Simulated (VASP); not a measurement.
# Sn3Se (P4mm) in VASP: single point with PBE

Aim: the single point of Sn3Se with PBE.

All numbers are computed with VASP 6.6.1; they aren't measurements. Logs are shortened: lines on timing, memory, paths and dates and some standing lists are left out, and cuts for length are marked.

### 1 The cell of the first run

Symmetry: P4mm, No. 99, tetragonal system. The conventional cell has a = 4.753 Å, b = 4.753 Å, c = 4.753 Å, α = 90.00°, β = 90.00°, γ = 90.00°. Within 4.3 Å of Sn (site symmetry 2mm) lie 4 Se at 3.27 to 3.45 Å and 8 Sn at 3.36 Å. Within 4.4 Å of Sn (site symmetry 4mm) lie 8 Sn at 3.36 Å and 4 Se at 3.36 Å. Se (site symmetry 4mm) has 12 Sn at 3.27 to 3.45 Å within 4.3 Å.

### 2 Single point, PBE (all Sn atoms moved +0.125 Å, as atom 1 along Cartesian [0 1 0])

Contents of INCAR:

```
SYSTEM = Sn3Se
ALGO = Normal
EDIFF = 1E-6
ENCUT = 520
GGA = PE
ISIF = 2
ISMEAR = 0
LASPH = .TRUE.
LCHARG = .FALSE.
LREAL = .FALSE.
LWAVE = .FALSE.
NBANDS = 32
NELM = 80
PREC = Accurate
SIGMA = 0.15
```

Contents of KPOINTS:

```
k-points
0
G
  10 10 10
  0 0 0
```

Contents of POSCAR:

```
Sn3Se
1.0
    4.7527271798      0.0000000000      0.0000000000
    0.0000000000      4.7527271798      0.0000000000
    0.0000000000      0.0000000000      4.7527271798
Sn Se
3 1
Direct
    0.0000000000      0.5263006891      0.5000000000
    0.5000000000      0.0263006891      0.5000000000
    0.5000000000      0.5263006891      0.0000000000
    0.0000000000      0.0000000000      0.0000000000
```

Potentials or basis: VASP PAW PBE potentials, release 64 (Sn_d, Se).

Started as:

```bash
> cat potpaw_PBE.64/Sn_d/POTCAR potpaw_PBE.64/Se/POTCAR > POTCAR
> mpirun -np 1 vasp_std > vasp.out
```

OUTCAR:

```text
SYSTEM = Sn3Se
   EDIFF = 1E-6
   ENCUT = 520
   GGA = PE
   ISIF = 2
   ISMEAR = 0
   LASPH = .TRUE.
   LREAL = .FALSE.
   NELM = 80
   PREC = Accurate

 ion  position               nearest neighbor table
   1  0.000  0.526  0.500-   4 3.27   4 3.27   2 3.36   3 3.36   3 3.36   2 3.36   2 3.36   3 3.36
                             3 3.36   2 3.36
   2  0.500  0.026  0.500-   1 3.36   3 3.36   3 3.36   1 3.36   3 3.36   3 3.36   1 3.36   1 3.36

   3  0.500  0.526  0.000-   4 3.27   4 3.27   1 3.36   1 3.36   2 3.36   2 3.36   2 3.36   1 3.36
                             2 3.36   1 3.36
   4  0.000  0.000  0.000-   1 3.27   3 3.27   1 3.27   3 3.27

  LATTYP: Found a simple cubic cell.
 ALAT       =     4.7527271798

  Lattice vectors:

 A1 = (   4.7527271798,   0.0000000000,   0.0000000000)
 A2 = (   0.0000000000,   4.7527271798,   0.0000000000)
 A3 = (   0.0000000000,   0.0000000000,   4.7527271798)

Analysis of symmetry for initial positions (statically):
=====================================================================
 Subroutine PRICEL returns:
 Original cell was already a primitive cell.

 Routine SETGRP: Setting up the symmetry group for a
 simple cubic supercell.

 Subroutine GETGRP returns: Found  8 space group operations
 (whereof  8 operations were pure point group operations)
 out of a pool of 48 trial point group operations.

The static configuration has the point symmetry C_4v.

Analysis of symmetry for dynamics (positions and initial velocities):
=====================================================================
 Subroutine PRICEL returns:
 Original cell was already a primitive cell.

 Routine SETGRP: Setting up the symmetry group for a
 simple cubic supercell.

 Subroutine GETGRP returns: Found  8 space group operations
 (whereof  8 operations were pure point group operations)
 out of a pool of 48 trial point group operations.

The dynamic configuration has the point symmetry C_4v.

 Subroutine INISYM returns: Found  8 space group operations
 (whereof  8 operations are pure point group operations),
 and found     1 'primitive' translations

----------------------------------------------------------------------------------------

                                     Primitive cell

  volume of cell :     107.3566

  direct lattice vectors                    reciprocal lattice vectors
     4.752727180  0.000000000  0.000000000     0.210405513  0.000000000  0.000000000
     0.000000000  4.752727180  0.000000000     0.000000000  0.210405513  0.000000000
     0.000000000  0.000000000  4.752727180     0.000000000  0.000000000  0.210405513

  length of vectors
     4.752727180  4.752727180  4.752727180     0.210405513  0.210405513  0.210405513

  position of ions in fractional coordinates (direct lattice)
     0.000000000  0.526300689  0.500000000
     0.500000000  0.026300689  0.500000000
     0.500000000  0.526300689  0.000000000
     0.000000000  0.000000000  0.000000000

  ion indices of the primitive-cell ions
   primitive index   ion index
                 1           1
                 2           2
                 3           3
                 4           4

----------------------------------------------------------------------------------------

 KPOINTS: k-points

Automatic generation of k-mesh.
 Grid dimensions read from file:
 generate k-points for:   10   10   10

 Generating k-lattice:

  Cartesian coordinates                     Fractional coordinates (reciprocal lattice)
     0.021040551  0.000000000  0.000000000     0.100000000  0.000000000  0.000000000
     0.000000000  0.021040551  0.000000000     0.000000000  0.100000000  0.000000000
     0.000000000  0.000000000  0.021040551     0.000000000  0.000000000  0.100000000

  Length of vectors
     0.021040551  0.021040551  0.021040551

  Shift w.r.t. Gamma in fractional coordinates (k-lattice)
     0.000000000  0.000000000  0.000000000

 Subroutine IBZKPT returns following result:
 ===========================================

 Found    126 irreducible k-points:

 Following reciprocal coordinates:
            Coordinates               Weight
  0.000000  0.000000  0.000000      1.000000
  0.100000  0.000000  0.000000      4.000000
  0.000000  0.100000  0.000000      2.000000
  0.200000  0.000000  0.000000      4.000000
  0.000000  0.200000  0.000000      2.000000
  0.300000  0.000000  0.000000      4.000000
[... 16 lines left out ...]
  0.500000  0.100000  0.000000      4.000000
  0.000000  0.500000  0.100000      4.000000
 [... further k-points ...]
   k-points           NKPTS =    126   k-points in BZ     NKDIM =    126   number of bands    NBANDS=     32
   number of dos      NEDOS =    301   number of ions     NIONS =      4
   total plane-waves  NPLWV =  46656
   dimension x,y,z NGX =    36 NGY =   36 NGZ =   36
   dimension x,y,z NGXF=    72 NGYF=   72 NGZF=   72
   ions per type =               3   1
   NGX,Y,Z   is equivalent  to a cutoff of  12.59, 12.59, 12.59 a.u.
   NGXF,Y,Z  is equivalent  to a cutoff of  25.18, 25.18, 25.18 a.u.
 SYSTEM =  Sn3Se
   PREC   = accura    normal or accurate (medium, high low for compatibility)
   ISTART =      0    job   : 0-new  1-cont  2-samecut
   ICHARG =      2    charge: 1-file 2-atom 10-const
   ISPIN  =      1    spin polarized calculation?
   LNONCOLLINEAR =      F non collinear calculations
   LSORBIT =      F    spin-orbit coupling
   LASPH  =      T    aspherical Exc in radial PAW
   ENCUT  =  520.0 eV  38.22 Ry    6.18 a.u.   8.84  8.84  8.84*2*pi/ulx,y,z
   NELM   =     80;   NELMIN=  2; NELMDL= -5     # of ELM steps
   EDIFF  = 0.1E-05   stopping-criterion for ELM
   LREAL  =      F    real-space projection
   EDIFFG = 0.1E-04   stopping-criterion for IOM
   NSW    =      0    number of steps for IOM
   IBRION =     -1    ionic relax: 0-MD 1-quasi-New 2-CG
   NFREE  =      0    steps in history (QN), initial steepest desc. (CG)
   ISIF   =      2    stress and relaxation
   ISYM   =      2    0-nonsym 1-usesym 2-fastsym
   POTIM  = 0.5000    time-step for ionic-motion
   TEBEG  =    0.0;   TEEND  =   0.0 temperature during run
   PSTRESS=    0.0 pullay stress
   NELECT =      48.0000    total number of electrons
   NUPDOWN=      -1.0000    fix difference up-down
   EMIN   =  10.00;   EMAX   =-10.00  energy-range for DOS
   EFERMI =   0.00;   METHOD = LEGACY
   ISMEAR =     0;   SIGMA  =   0.15  broadening in eV -4-tet -1-fermi 0-gaus
   EFERMI_NEDOS =   21; number of points for ismear=-14 and -15
   IALGO  =     38    algorithm
   IMIX   =      4    mixing-type and parameters
     AMIX     =   0.40;   BMIX     =  1.00
     AMIX_MAG =   1.60;   BMIX_MAG =  1.00
  volume/ion in A,a.u.               =      26.84       181.12
  Fermi-wavevector in a.u.,A,eV,Ry     =   1.251831  2.365618 21.321428  1.567081
  Thomas-Fermi vector in A             =   2.385760
   LORBIT       =      0    0 simple, 1 ext, 2 COOP (PROOUT), +10 PAW based schemes
   GGA     = PE    functional components
   LHFCALC =     F    Hartree Fock is set to
   AEXX    =    0.0000 exact exchange contribution
   IVDW    =     0    specifies the selected vdW correction
   LEPSILON=     F    determine dielectric tensor
   LRPA    =     F    only Hartree local field effects (RPA)
 non-spin polarized calculation
 Gauss-broadening in eV      SIGMA  =   0.15
  energy-cutoff  :      520.00
  volume of cell :      107.36
 maximum number of plane-waves:      2945
 NGX is ok and might be reduce to    36

 number of electron      48.0000006 magnetization

 Free energy of the ion-electron system (eV)
  ---------------------------------------------------
  ext. energy  EPLUGINS =         0.00000000
  ---------------------------------------------------
  free energy    TOTEN  =       -14.84600268 eV

  energy without entropy =      -14.81796940  energy(sigma->0) =      -14.83198604

 E-fermi :   7.1811     XC(G=0): -10.1370

 val. band max:        7.1791569989   @ k =   0.3000   0.3000   0.1000
 cond. band min:       7.1878785405   @ k =   0.3000   0.2000   0.3000
 fundamental gap:      0.0087215416
 Fermi energy:         7.1811007205

 k-point     1 :       0.0000    0.0000    0.0000
  band No.  band energies     occupation
      1     -14.6425      2.00000
      2     -14.6418      2.00000
      3     -14.6418      2.00000
      4     -14.6222      2.00000
      5     -14.6212      2.00000
      6     -14.5899      2.00000
[... 24 lines left out ...]
     31      12.6134      0.00000
     32      12.8173      0.00000

 k-point     2 :       0.1000    0.0000    0.0000
  band No.  band energies     occupation
      1     -14.6407      2.00000
      2     -14.6376      2.00000
      3     -14.6368      2.00000
      4     -14.6212      2.00000
      5     -14.6190      2.00000
      6     -14.5865      2.00000
[... 24 lines left out ...]
     31      12.7925      0.00000
     32      12.9696      0.00000

 k-point     3 :       0.0000    0.1000    0.0000
  band No.  band energies     occupation
      1     -14.6415      2.00000
      2     -14.6368      2.00000
      3     -14.6368      2.00000
      4     -14.6218      2.00000
      5     -14.6183      2.00000
      6     -14.5865      2.00000
[... 24 lines left out ...]
     31      12.8735      0.00000
     32      13.0413      0.00000

 k-point     4 :       0.2000    0.0000    0.0000
  band No.  band energies     occupation
      1     -14.6378      2.00000
      2     -14.6234      2.00000
      3     -14.6228      2.00000
      4     -14.6202      2.00000
      5     -14.6108      2.00000
      6     -14.5770      2.00000
[... 654 lines left out ...]
     31      11.6739      0.00000
     32      14.0564      0.00000

 k-point    23 :       0.5000    0.1000    0.0000
  band No.  band energies     occupation
      1     -14.6242      2.00000
      2     -14.6169      2.00000
      3     -14.5853      2.00000
      4     -14.5785      2.00000
      5     -14.5721      2.00000
      6     -14.5600      2.00000
[... 24 lines left out ...]
     31      11.1956      0.00000
     32      14.2954      0.00000

 k-point    24 :       0.0000    0.5000    0.1000
  band No.  band energies     occupation
      1     -14.6253      2.00000
      2     -14.6177      2.00000
      3     -14.5845      2.00000
      4     -14.5790      2.00000
      5     -14.5718      2.00000
      6     -14.5592      2.00000
[... 24 lines left out ...]
     31      11.2023      0.00000
     32      14.2660      0.00000

 [... further k-points ...]

------------------------ aborting loop because EDIFF is reached ----------------------------------------

  FORCE on cell =-STRESS in cart. coord.  units (eV):
  Direction    XX          YY          ZZ          XY          YZ          ZX
  --------------------------------------------------------------------------------------
  -------------------------------------------------------------------------------------
  Total        0.0330233     -0.0309810      0.0330233      0.0000000      0.0000000      0.0000000
  in kB        0.4928353     -0.4623570      0.4928353      0.0000000      0.0000000      0.0000000
  external PRESSURE =       0.1744379 kB  Pullay stress =       0.0000000 kB

 VOLUME and BASIS-vectors are now :
 -----------------------------------------------------------------------------
  energy-cutoff  :      520.00
  volume of cell :      107.36
      direct lattice vectors                 reciprocal lattice vectors
     4.752727180  0.000000000  0.000000000     0.210405513  0.000000000  0.000000000
     0.000000000  4.752727180  0.000000000     0.000000000  0.210405513  0.000000000
     0.000000000  0.000000000  4.752727180     0.000000000  0.000000000  0.210405513

 POSITION                                       TOTAL-FORCE (eV/Angst)
 -----------------------------------------------------------------------------------
      0.00000      2.50136      2.37636        -0.000000     -0.035576     -0.000000
      2.37636      0.12500      2.37636        -0.000000      0.070780      0.000000
      2.37636      2.50136      0.00000         0.000000     -0.035576      0.000000
      0.00000      0.00000      0.00000         0.000000      0.000373     -0.000000
 -----------------------------------------------------------------------------------
    total drift:                                0.000000      0.000697     -0.000005

  FREE ENERGIE OF THE ION-ELECTRON SYSTEM (eV)
  ---------------------------------------------------
  free  energy   TOTEN  =       -14.8460026757 eV

  energy  without entropy=      -14.8179694048  energy(sigma->0) =      -14.83198604
```

Run time: 3.9 min. Hardware: 1 thread of Intel Xeon Platinum 8375C at 2.90GHz (Ice Lake), shared host; peak memory 0.46 GiB.

What came out:

| Quantity | Value |
| --- | --- |
| Free energy | -14.8460 eV |
| Pressure | 0.0 GPa |
| Largest force | 0.071 eV/Å |
| Band gap on the k mesh | zero (bands 24 and 25 overlap by 2.42 eV) |

Forces on the atoms (eV/Å):
```
Sn   0.000 -0.036  0.000
Sn   0.000  0.071  0.000
Sn   0.000 -0.036  0.000
Se   0.000  0.000  0.000
```

Stress tensor (GPa, compression positive):
```
 0.05  0.00  0.00
 0.00 -0.05  0.00
 0.00  0.00  0.05
```

Levels at points of the mesh, in eV from the Fermi level:
```tsv
k point	band 20	band 21	band 22	band 23	band 24	band 25	band 26	band 27	band 28	band 29
(0.00, 0.00, 0.00)	-4.30	-4.30	-4.23	-0.08	-0.06	-0.06	2.25	2.25	2.25	4.18
(0.50, 0.00, 0.00)	-3.25	-3.23	-2.06	-1.78	-1.59	-0.14	1.82	2.06	2.17	2.23
(0.00, 0.50, 0.00)	-3.26	-3.26	-1.89	-1.75	-1.75	-0.13	1.81	2.14	2.15	2.15
(0.50, 0.50, 0.00)	-2.59	-2.39	-2.04	-2.01	-0.67	0.03	0.11	0.12	3.11	3.12
(0.50, 0.00, 0.50)	-2.74	-2.15	-2.04	-2.04	-0.67	0.07	0.09	0.09	3.11	3.11
(0.50, 0.50, 0.50)	-5.20	-5.19	-5.19	-4.70	1.94	1.94	1.96	5.80	5.81	6.03
```

Caveat: the cell differs from its parent crystal (all Sn atoms moved +0.125 Å, as atom 1 along Cartesian [0 1 0]); spin-orbit coupling is left out, which moves the levels of the heavy elements.
